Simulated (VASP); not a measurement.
# Ti5Sn3O16 (P1) in VASP: single point with PBEsol

Aim: the single point of Ti5Sn3O16 with PBEsol.

Program: VASP 6.6.1. These are calculated values, not measurements. Logs are shortened: lines on timing, memory, paths and dates and some standing lists are left out, and cuts for length are marked.

## (1) The cell of the first run

The typed cell holds 72 atoms: a = 9.330 Å, b = 9.341 Å, c = 9.150 Å, α = 90.00°, β = 90.00°, γ = 90.00°.

## (2) Single point, PBEsol

File INCAR:

```
PREC     = Accurate       # precision mode
ENCUT    = 700            # plane-wave cutoff, eV
EDIFF    = 1E-6           # SCF threshold, eV
ISMEAR   = -1             # smearing method
SIGMA    = 0.05           # smearing width, eV
LREAL    = Auto         
LASPH    = True           # aspherical terms in the spheres
NELM     = 120            # most SCF steps
ALGO     = Normal         # electronic algorithm
ISIF     = 2              # what is computed and relaxed
LWAVE    = False          # write WAVECAR
LCHARG   = False          # write CHGCAR
GGA      = PS             # functional
NBANDS   = 339            # bands
ISYM     = -1           
GGA_COMPAT= False
```

File KPOINTS:

```
explicit points
1
Reciprocal
  0.25000000   0.25000000   0.25000000 1
```

File POSCAR:

```
Ti5Sn3O16
1.0
    9.3303490033      0.0000000000      0.0000000000
    0.0000000000      9.3409988979      0.0000000000
    0.0000000000      0.0000000000      9.1503126451
Ti Sn O
15 9 48
Direct
    0.9960910000      0.0034170000      0.9904320000
    0.9961840000      0.0035380000      0.3237520000
    0.9962720000      0.0035960000      0.6570820000
    0.5029910000      0.0035430000      0.9817440000
    0.5030030000      0.0035360000      0.3150790000
    0.5029850000      0.0035410000      0.6484170000
    0.2483050000      0.2437890000      0.1815480000
    0.2484290000      0.2439220000      0.5148810000
    0.2482930000      0.2437820000      0.8482700000
    0.7493560000      0.2421810000      0.1777890000
    0.7493620000      0.2421840000      0.5111260000
    0.7493640000      0.2421720000      0.8444560000
    0.7504420000      0.7566180000      0.1511590000
    0.7505670000      0.7567520000      0.4844810000
    0.7505500000      0.7567300000      0.8177640000
    0.9962820000      0.4969610000      0.0011490000
    0.9962890000      0.4969650000      0.3344810000
    0.9962830000      0.4969690000      0.6678160000
    0.5032770000      0.4961200000      0.0007470000
    0.5033150000      0.4961630000      0.3340790000
    0.5033380000      0.4961810000      0.6674180000
    0.2504470000      0.7570670000      0.1674760000
    0.2504580000      0.7570650000      0.5008100000
    0.2504520000      0.7570650000      0.8341450000
    0.1506730000      0.1494030000      0.0003840000
    0.1506540000      0.1494060000      0.3336780000
    0.1506740000      0.1494210000      0.6670280000
    0.1511950000      0.6541280000      0.0009100000
    0.1512040000      0.6541270000      0.3342490000
    0.1512070000      0.6541250000      0.6675770000
    0.6530370000      0.1493670000      0.0010650000
    0.6530400000      0.1493660000      0.3344100000
    0.6530470000      0.1493650000      0.6677260000
    0.6577830000      0.6597760000      0.0008590000
    0.6578160000      0.6598210000      0.3341350000
    0.6578080000      0.6598170000      0.6675000000
    0.3430990000      0.3385760000      0.0006400000
    0.3431030000      0.3385780000      0.3340050000
    0.3431290000      0.3386140000      0.6672850000
    0.3544150000      0.8572540000      0.0009570000
    0.3544310000      0.8572410000      0.3342840000
    0.3544320000      0.8572380000      0.6676240000
    0.8417220000      0.3381000000      0.0009340000
    0.8417220000      0.3381080000      0.3342500000
    0.8417210000      0.3381090000      0.6676020000
    0.8480220000      0.8529250000      0.0016150000
    0.8480380000      0.8529540000      0.3349650000
    0.8480290000      0.8529420000      0.6682670000
    0.1005130000      0.3940320000      0.1677700000
    0.1005060000      0.3940370000      0.5011020000
    0.1005060000      0.3940260000      0.8344340000
    0.0909210000      0.9109620000      0.1674510000
    0.0909400000      0.9109690000      0.5007940000
    0.0909270000      0.9109610000      0.8341200000
    0.6041860000      0.3930260000      0.1673510000
    0.6042110000      0.3930480000      0.5006770000
    0.6042010000      0.3930330000      0.8340140000
    0.5999400000      0.9053520000      0.1682770000
    0.5999400000      0.9053560000      0.5016140000
    0.5999380000      0.9053480000      0.8349640000
    0.4040110000      0.0978910000      0.1674650000
    0.4040040000      0.0978870000      0.5008010000
    0.4040020000      0.0978820000      0.8341100000
    0.4037070000      0.5981610000      0.1674060000
    0.4037330000      0.5981800000      0.5007400000
    0.4037300000      0.5981800000      0.8340780000
    0.9005790000      0.0976540000      0.1675950000
    0.9006060000      0.0976770000      0.5009380000
    0.9005890000      0.0976570000      0.8342760000
    0.8959750000      0.6032070000      0.1677670000
    0.8959700000      0.6032110000      0.5010940000
    0.8959690000      0.6032060000      0.8344340000
```

Potentials or basis: VASP PAW PBE potentials, release 64 (Ti_sv, Sn_d, O).

The run is started by

```console
cat potpaw_PBE.64/Ti_sv/POTCAR potpaw_PBE.64/Sn_d/POTCAR potpaw_PBE.64/O/POTCAR > POTCAR
mpirun -np 1 vasp_std > vasp.out
```

OUTCAR:

```text
PREC = Accurate
   ENCUT = 700
   EDIFF = 1E-6
   ISMEAR = -1
   LREAL = Auto
   LASPH = True
   NELM = 120
   ISIF = 2
   GGA = PS
   ISYM = -1

 ion  position               nearest neighbor table
   1  0.996  0.003  0.990-  54 1.89  69 1.90  46 1.97  25 1.99  52 2.04  67 2.05
   2  0.996  0.004  0.324-  52 1.89  67 1.90  47 1.97  26 1.99  53 2.04  68 2.05
   3  0.996  0.004  0.657-  53 1.89  68 1.90  48 1.98  27 1.98  54 2.04  69 2.05
   4  0.503  0.004  0.982-  63 1.86  60 1.86  40 1.95  31 1.96  61 2.13  58 2.14
   5  0.503  0.004  0.315-  61 1.86  58 1.86  41 1.95  32 1.96  62 2.13  59 2.14
   6  0.503  0.004  0.648-  62 1.86  59 1.86  42 1.95  33 1.96  63 2.13  60 2.14
   7  0.248  0.244  0.182-  38 1.87  26 1.88  49 1.97  61 2.00  37 2.08  25 2.09
   8  0.248  0.244  0.515-  39 1.87  27 1.88  50 1.97  62 2.00  38 2.07  26 2.09
   9  0.248  0.244  0.848-  37 1.87  25 1.88  51 1.97  63 2.00  39 2.08  27 2.09
  10  0.749  0.242  0.178-  44 1.90  32 1.90  67 1.96  55 1.96  43 2.04  31 2.04
  11  0.749  0.242  0.511-  45 1.90  33 1.90  68 1.96  56 1.96  44 2.04  32 2.04
  12  0.749  0.242  0.844-  43 1.90  31 1.90  69 1.95  57 1.96  45 2.04  33 2.04
  13  0.750  0.757  0.151-  34 1.86  46 1.87  70 1.98  58 1.98  35 2.09  47 2.11
  14  0.751  0.757  0.484-  35 1.86  47 1.87  71 1.98  59 1.98  36 2.09  48 2.11
  15  0.751  0.757  0.818-  36 1.86  48 1.87  72 1.98  60 1.98  34 2.09  46 2.11
  16  0.996  0.497  0.001-  70 2.05  72 2.05  49 2.05  51 2.05  28 2.06  43 2.07  17 3.05  18 3.05
                            22 3.72  24 3.72
  17  0.996  0.497  0.334-  71 2.05  70 2.05  50 2.05  49 2.05  29 2.06  44 2.07  16 3.05  18 3.05
                            23 3.72  22 3.72
  18  0.996  0.497  0.668-  72 2.05  71 2.05  51 2.05  50 2.05  30 2.06  45 2.07  16 3.05  17 3.05
                            24 3.72  23 3.72
  19  0.503  0.496  0.001-  64 2.02  66 2.02  55 2.03  57 2.04  37 2.10  34 2.10  21 3.05  20 3.05
                            24 3.72  22 3.72
  20  0.503  0.496  0.334-  65 2.02  64 2.02  56 2.03  55 2.04  38 2.10  35 2.10  19 3.05  21 3.05
                            22 3.72  23 3.72
  21  0.503  0.496  0.667-  66 2.02  65 2.02  57 2.03  56 2.04  39 2.10  36 2.10  19 3.05  20 3.05
                            23 3.72  24 3.72
  22  0.250  0.757  0.167-  28 2.03  29 2.03  40 2.03  41 2.04  64 2.06  52 2.07  24 3.05  23 3.05
                            20 3.72  19 3.72  16 3.72  17 3.72
  23  0.250  0.757  0.501-  29 2.03  30 2.03  41 2.03  42 2.04  65 2.06  53 2.07  22 3.05  24 3.05
                            21 3.72  20 3.72  17 3.72  18 3.72
  24  0.250  0.757  0.834-  30 2.03  28 2.03  42 2.03  40 2.04  66 2.06  54 2.07  22 3.05  23 3.05
                            19 3.72  21 3.72  18 3.72  16 3.72
  25  0.151  0.149  0.000-   9 1.88   1 1.99   7 2.09
  26  0.151  0.149  0.334-   7 1.88   2 1.99   8 2.09
  27  0.151  0.149  0.667-   8 1.88   3 1.98   9 2.09
  28  0.151  0.654  0.001-  22 2.03  24 2.03  16 2.06
  29  0.151  0.654  0.334-  23 2.03  22 2.03  17 2.06
  30  0.151  0.654  0.668-  24 2.03  23 2.03  18 2.06
[... 40 lines left out ...]
  71  0.896  0.603  0.501-  14 1.98  17 2.05  18 2.05
  72  0.896  0.603  0.834-  15 1.98  18 2.05  16 2.05

IMPORTANT INFORMATION: All symmetrisations will be switched off!
NOSYMM: (Re-)initialisation of all symmetry stuff for point group C_1.

----------------------------------------------------------------------------------------

                                     Primitive cell

  volume of cell :     797.4935

  direct lattice vectors                    reciprocal lattice vectors
     9.330349003  0.000000000  0.000000000     0.107177127  0.000000000  0.000000000
     0.000000000  9.340998898  0.000000000     0.000000000  0.107054932  0.000000000
     0.000000000  0.000000000  9.150312645     0.000000000  0.000000000  0.109285883

  length of vectors
     9.330349003  9.340998898  9.150312645     0.107177127  0.107054932  0.109285883

  position of ions in fractional coordinates (direct lattice)
     0.996091000  0.003417000  0.990432000
     0.996184000  0.003538000  0.323752000
     0.996272000  0.003596000  0.657082000
     0.502991000  0.003543000  0.981744000
     0.503003000  0.003536000  0.315079000
     0.502985000  0.003541000  0.648417000
[... 64 lines left out ...]
     0.895970000  0.603211000  0.501094000
     0.895969000  0.603206000  0.834434000

  ion indices of the primitive-cell ions
   primitive index   ion index
                 1           1
                 2           2
                 3           3
                 4           4
                 5           5
                 6           6
[... 64 lines left out ...]
                71          71
                72          72

----------------------------------------------------------------------------------------

 KPOINTS: explicit points

Read explicit list of k-points.

 Found      1 k-points:

 Following reciprocal coordinates:
            Coordinates               Weight
  0.250000  0.250000  0.250000      1.000000
   k-points           NKPTS =      1   k-points in BZ     NKDIM =      1   number of bands    NBANDS=    339
   number of dos      NEDOS =    301   number of ions     NIONS =     72
   total plane-waves  NPLWV = 564480
   dimension x,y,z NGX =    84 NGY =   84 NGZ =   80
   dimension x,y,z NGXF=   168 NGYF=  168 NGZF=  160
   ions per type =              15   9  48
   NGX,Y,Z   is equivalent  to a cutoff of  14.97, 14.95, 14.53 a.u.
   NGXF,Y,Z  is equivalent  to a cutoff of  29.93, 29.90, 29.07 a.u.
 SYSTEM =  unknown system
   PREC   = accura    normal or accurate (medium, high low for compatibility)
   ISTART =      0    job   : 0-new  1-cont  2-samecut
   ICHARG =      2    charge: 1-file 2-atom 10-const
   ISPIN  =      1    spin polarized calculation?
   LNONCOLLINEAR =      F non collinear calculations
   LSORBIT =      F    spin-orbit coupling
   LASPH  =      T    aspherical Exc in radial PAW
   ENCUT  =  700.0 eV  51.45 Ry    7.17 a.u.  20.13 20.15 19.74*2*pi/ulx,y,z
   NELM   =    120;   NELMIN=  2; NELMDL= -5     # of ELM steps
   EDIFF  = 0.1E-05   stopping-criterion for ELM
   LREAL  =      T    real-space projection
   EDIFFG = 0.1E-04   stopping-criterion for IOM
   NSW    =      0    number of steps for IOM
   IBRION =     -1    ionic relax: 0-MD 1-quasi-New 2-CG
   NFREE  =      0    steps in history (QN), initial steepest desc. (CG)
   ISIF   =      2    stress and relaxation
   ISYM   =     -1    0-nonsym 1-usesym 2-fastsym
   POTIM  = 0.5000    time-step for ionic-motion
   TEBEG  =    0.0;   TEEND  =   0.0 temperature during run
   PSTRESS=    0.0 pullay stress
   NELECT =     594.0000    total number of electrons
   NUPDOWN=      -1.0000    fix difference up-down
   EMIN   =  10.00;   EMAX   =-10.00  energy-range for DOS
   EFERMI =   0.00;   METHOD = LEGACY
   ISMEAR =    -1;   SIGMA  =   0.05  broadening in eV -4-tet -1-fermi 0-gaus
   EFERMI_NEDOS =   21; number of points for ismear=-14 and -15
   IALGO  =     38    algorithm
   IMIX   =      4    mixing-type and parameters
     AMIX     =   0.40;   BMIX     =  1.00
     AMIX_MAG =   1.60;   BMIX_MAG =  1.00
  volume/ion in A,a.u.               =      11.08        74.75
  Fermi-wavevector in a.u.,A,eV,Ry     =   1.483980  2.804315 29.962688  2.202195
  Thomas-Fermi vector in A             =   2.597574
   LORBIT       =      0    0 simple, 1 ext, 2 COOP (PROOUT), +10 PAW based schemes
   GGA     = PS    functional components
   LHFCALC =     F    Hartree Fock is set to
   AEXX    =    0.0000 exact exchange contribution
   IVDW    =     0    specifies the selected vdW correction
   LEPSILON=     F    determine dielectric tensor
   LRPA    =     F    only Hartree local field effects (RPA)
 non-spin polarized calculation
  energy-cutoff  :      700.00
  volume of cell :      797.49
 maximum number of plane-waves:     33539
 NGX is ok and might be reduce to    80

 number of electron     594.0000009 magnetization

 Free energy of the ion-electron system (eV)
  ---------------------------------------------------
  ext. energy  EPLUGINS =         0.00000000
  ---------------------------------------------------
  free energy    TOTEN  =      -597.77560077 eV

  energy without entropy =     -597.77560077  energy(sigma->0) =     -597.77560077

 E-fermi :   6.2136     XC(G=0): -11.5787

 val. band max:        5.0157903543   @ k =   0.2500   0.2500   0.2500
 cond. band min:       7.4427446387   @ k =   0.2500   0.2500   0.2500
 fundamental gap:      2.4269542844
 Fermi energy:         6.2135755898

 k-point     1 :       0.2500    0.2500    0.2500
  band No.  band energies     occupation
      1     -51.4656      2.00000
      2     -51.4535      2.00000
      3     -51.4526      2.00000
      4     -51.4409      2.00000
      5     -51.4396      2.00000
      6     -51.4284      2.00000
[... 301 lines left out ...]
    308       7.8535      0.00000
    309       7.9015      0.00000
 [bands above 309 left out]

------------------------ aborting loop because EDIFF is reached ----------------------------------------

  FORCE on cell =-STRESS in cart. coord.  units (eV):
  Direction    XX          YY          ZZ          XY          YZ          ZX
  --------------------------------------------------------------------------------------
  -------------------------------------------------------------------------------------
  Total        1.7511471      1.7337251      3.1980898      1.2504521      0.3759488      0.6740146
  in kB        3.5180829      3.4830817      6.4250142      2.5121784      0.7552873      1.3541063
  external PRESSURE =       4.4753930 kB  Pullay stress =       0.0000000 kB

 VOLUME and BASIS-vectors are now :
 -----------------------------------------------------------------------------
  energy-cutoff  :      700.00
  volume of cell :      797.49
      direct lattice vectors                 reciprocal lattice vectors
     9.330349003  0.000000000  0.000000000     0.107177127  0.000000000  0.000000000
     0.000000000  9.340998898  0.000000000     0.000000000  0.107054932  0.000000000
     0.000000000  0.000000000  9.150312645     0.000000000  0.000000000  0.109285883

 POSITION                                       TOTAL-FORCE (eV/Angst)
 -----------------------------------------------------------------------------------
      9.29388      0.03192      9.06276         0.002618      0.003858      0.027185
      9.29474      0.03305      2.96243         0.002522      0.003260      0.025699
      9.29557      0.03359      6.01251        -0.001289      0.004805      0.029852
      4.69308      0.03310      8.98326        -0.003807     -0.004544      0.053608
      4.69319      0.03303      2.88307        -0.005656     -0.005036      0.054495
      4.69303      0.03308      5.93322        -0.004795     -0.006047      0.050216
[... 64 lines left out ...]
      8.35971      5.63459      4.58517        -0.023956      0.021355      0.005515
      8.35970      5.63455      7.63533        -0.022539      0.020098      0.003173
 -----------------------------------------------------------------------------------
    total drift:                                0.014437     -0.010297     -0.002733

  FREE ENERGIE OF THE ION-ELECTRON SYSTEM (eV)
  ---------------------------------------------------
  free  energy   TOTEN  =      -597.7756007674 eV

  energy  without entropy=     -597.7756007672  energy(sigma->0) =     -597.77560077
```

Wall time 16 min (1 thread of Intel Xeon 6975P-C (Granite Rapids), shared host); peak memory 1.2 GiB.

What came out:

```yaml
Free_energy: -597.7756 eV
Pressure: 0.4 GPa
Largest_force: 0.055 eV/Å
Band_gap_on_the_k_mesh: 2.43 eV
```

Forces in eV/Å, atoms in the order of the input:
```
Ti   0.003  0.004  0.027
Ti   0.003  0.003  0.026
Ti  -0.001  0.005  0.030
Ti  -0.004 -0.005  0.054
Ti  -0.006 -0.005  0.054
Ti  -0.005 -0.006  0.050
Ti  -0.001  0.000 -0.040
Ti  -0.006 -0.003 -0.040
Ti  -0.007  0.001 -0.043
Ti  -0.003  0.000 -0.025
Ti  -0.008 -0.002 -0.029
Ti  -0.004  0.002 -0.028
Ti   0.011  0.007  0.041
Ti   0.009  0.003  0.040
Ti   0.007  0.000  0.046
Sn   0.001  0.000 -0.005
Sn   0.001 -0.002 -0.005
Sn   0.002 -0.003  0.000
Sn  -0.001  0.000  0.007
Sn   0.002 -0.001  0.007
Sn   0.001 -0.003 -0.005
Sn   0.005  0.004 -0.003
Sn   0.001  0.003  0.000
Sn   0.001  0.001  0.000
O   -0.018 -0.015  0.022
O   -0.013 -0.015  0.021
O   -0.015 -0.014  0.021
O   -0.016 -0.016  0.001
O   -0.016 -0.015 -0.003
O   -0.014 -0.015  0.001
O   -0.005 -0.004  0.019
O   -0.006 -0.004  0.016
O   -0.005 -0.007  0.018
O   -0.015 -0.019 -0.024
O   -0.015 -0.019 -0.026
O   -0.015 -0.020 -0.026
O    0.017  0.014  0.024
O    0.015  0.014  0.020
O    0.019  0.016  0.025
O    0.017  0.021  0.005
O    0.020  0.022 -0.001
O    0.021  0.021  0.004
O    0.009  0.009  0.015
O    0.010  0.010  0.014
O    0.010  0.008  0.016
O    0.008  0.012 -0.017
O    0.009  0.012 -0.021
O    0.009  0.013 -0.019
O    0.016 -0.020 -0.003
O    0.016 -0.018 -0.002
O    0.015 -0.019 -0.005
O    0.010 -0.009 -0.016
O    0.007 -0.009 -0.016
O    0.013 -0.009 -0.016
O    0.023 -0.021  0.002
O    0.018 -0.018 -0.002
O    0.021 -0.020 -0.006
O    0.016 -0.018 -0.024
O    0.016 -0.015 -0.023
O    0.016 -0.016 -0.027
O   -0.015  0.012 -0.027
O   -0.019  0.018 -0.030
O   -0.016  0.015 -0.034
O   -0.013  0.013  0.002
O   -0.018  0.017  0.000
O   -0.015  0.014 -0.004
O   -0.010  0.010 -0.015
O   -0.011  0.010 -0.015
O   -0.012  0.011 -0.018
O   -0.023  0.021  0.002
O   -0.024  0.021  0.006
O   -0.023  0.020  0.003
```

Levels at points of the mesh, in eV from the valence-band top:
```
           k point  band 294  band 295  band 296  band 297  band 298  band 299  band 300  band 301
(0.25, 0.25, 0.25)     -0.45     -0.40     -0.35      0.00      2.43      2.46      2.55      2.58
```

Caveat: the PAW data sets were made with another functional, which shifts forces and pressure a little; spin-orbit coupling is left out, which moves the levels of the heavy elements; a shifted mesh leaves out Γ, where band edges can lie. A k mesh can miss the band edges.
